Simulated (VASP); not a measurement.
Set up this calculation in VASP 6.6.1, as the native input.

* Task: single point
* Functional: PBE
* Potentials or basis: VASP PAW PBE potentials, release 64 (Ba_sv, Mn_pv, Te, In_d)
* Cutoff: 400 eV
* k mesh: 6 × 6 × 6
* Occupations: gaussian, width 0.1293 eV
* Spin: no spin polarisation
* Dipole correction: no
* k mesh for the DOS: 9 × 9 × 9
* Occupations for the DOS: tetrahedron
* Further INCAR settings: ALGO = Normal; EDIFF = 1e-06

Ba2MnIn6Te:

```
Ba Mn Te In
1.0
     0.00000    4.83320    4.83320
     4.83320    0.00000    4.83320
     4.83320    4.83320    0.00000
Ba Mn Te In
2 1 1 6
Direct
  0.25000 0.25000 0.25000
  0.75000 0.75000 0.75000
  0.00000 0.00000 0.00000
  0.50000 0.50000 0.50000
  0.73535 0.26465 0.26465
  0.26465 0.73535 0.26465
  0.26465 0.73535 0.73535
  0.73535 0.26465 0.73535
  0.26465 0.26465 0.73535
  0.73535 0.73535 0.26465
```

The input as run:

POSCAR

```
Ba2MnIn6Te
1.0
    0.0000000000      4.8332040000      4.8332040000
    4.8332040000      0.0000000000      4.8332040000
    4.8332040000      4.8332040000      0.0000000000
Ba Mn Te In
2 1 1 6
Direct
    0.2500000000      0.2500000000      0.2500000000
    0.7500000000      0.7500000000      0.7500000000
    0.0000000000      0.0000000000      0.0000000000
    0.5000000000      0.5000000000      0.5000000000
    0.7353500000      0.2646500000      0.2646500000
    0.2646500000      0.7353500000      0.2646500000
    0.2646500000      0.7353500000      0.7353500000
    0.7353500000      0.2646500000      0.7353500000
    0.2646500000      0.2646500000      0.7353500000
    0.7353500000      0.7353500000      0.2646500000
```

INCAR.step1

```
ALGO = Normal
EDIFF = 1E-6
ENCUT = 400
GGA = PE
GGA_COMPAT = F
ISIF = 2
ISMEAR = 0
LASPH = T
LCHARG = T
LMAXMIX = 4
LORBIT = 11
LREAL = F
LWAVE = F
NBANDS = 70
NEDOS = 2001
NELM = 120
PREC = Accurate
SIGMA = 0.1293
```

KPOINTS.step1

```
k-points
0
Gamma
  6 6 6
```

INCAR.step2

```
ALGO = Normal
EDIFF = 1E-6
ENCUT = 400
GGA = PE
GGA_COMPAT = F
ICHARG = 11
ISIF = 2
ISMEAR = -5
LASPH = T
LCHARG = F
LMAXMIX = 4
LORBIT = 11
LREAL = F
LWAVE = F
NEDOS = 1001
NELM = 120
PREC = Accurate
SIGMA = 0.1293
```

KPOINTS.step2

```
k-points
0
Gamma
  9 9 9
```

Potentials or basis: VASP PAW PBE potentials, release 64 (Ba_sv, Mn_pv, Te, In_d).

The run is started by

```sh
$ cat potpaw_PBE.64/Ba_sv/POTCAR potpaw_PBE.64/Mn_pv/POTCAR potpaw_PBE.64/Te/POTCAR potpaw_PBE.64/In_d/POTCAR > POTCAR
$ cp INCAR.step1 INCAR
$ cp KPOINTS.step1 KPOINTS
$ mpirun -np 1 vasp_std > vasp.out
$ cp INCAR.step2 INCAR
$ cp KPOINTS.step2 KPOINTS
$ mpirun -np 1 vasp_std > vasp.out
```

It gave:

| Property | Result |
| --- | --- |
| Valence electrons inside the program's atomic spheres | Ba 8.12; Mn 11.87; Te 4.29; In 11.82 |

Caveat: the run has no spin polarisation.

It took 21 min on 1 thread of Intel Xeon 8259CL, on a shared host, peak memory 0.52 GiB.
